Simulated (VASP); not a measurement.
A run of VASP 6.6.1 is set up as follows.

INCAR

```
PREC = Accurate
ENCUT = 500
EDIFF = 1E-7
ISMEAR = -1
SIGMA = 0.02
LREAL = False
LASPH = True
NELM = 200
ALGO = Normal
ISIF = 3
LWAVE = False
LCHARG = False
GGA = CA
IBRION = 2
NSW = 80
EDIFFG = -0.005
GGA_COMPAT = False
NELMIN = 4
LMAXMIX = 6
```

File KPOINTS:

```
Automatic mesh
0
Gamma
  6 6 6
```

File POSCAR:

```
LaBi
1.0
    0.0000000000      3.7040056610      3.7040056610
    3.7040056610      0.0000000000      3.7040056610
    3.7040056610      3.7040056610      0.0000000000
La Bi
1 1
Direct
    0.0000000000      0.0000000000      0.0000000000
    0.2500000000      0.2500000000      0.2500000000
```

Potentials or basis: VASP PAW LDA potentials, release 64 (La, Bi_d).

Command:

```sh
$ cat potpaw_LDA.64/La/POTCAR potpaw_LDA.64/Bi_d/POTCAR > POTCAR
$ mpirun -np 1 vasp_std > vasp.out
```

Question: What does it give for the band gap on the k mesh?

Answer: 1.13 eV.

Question: Estimate the relaxed volume.

Answer: 47.23 Å³/atom.

Question: What does it give for the relaxed cell?

Answer: a = 5.112 Å, b = 5.112 Å, c = 5.112 Å, α = 60.00°, β = 60.00°, γ = 60.00°.

Question: Predict the space group after relaxing (to 0.1 Å).

Answer: F-43m (No. 216).

Step by step:
```
step  energy change (eV)  largest force (eV/Å)  pressure (GPa)  volume (Å³)
   1              0.0000                0.0000           -2.17       101.64
   2             -0.0435                0.0000            1.04        91.83
   3             -0.0519                0.0000            0.00        94.46
```

Caveat: the structure was generated, so it needn't be the stable form of LaBi; spin-orbit coupling is left out, which moves the levels of the heavy elements. A k mesh can miss the band edges.

Timing: the LDA cell relaxation behind this (2 atoms in its input) took 2.7 min (wall time) on one MPI rank of Intel Xeon 8481C. The host was shared with other jobs, which can slow a run.
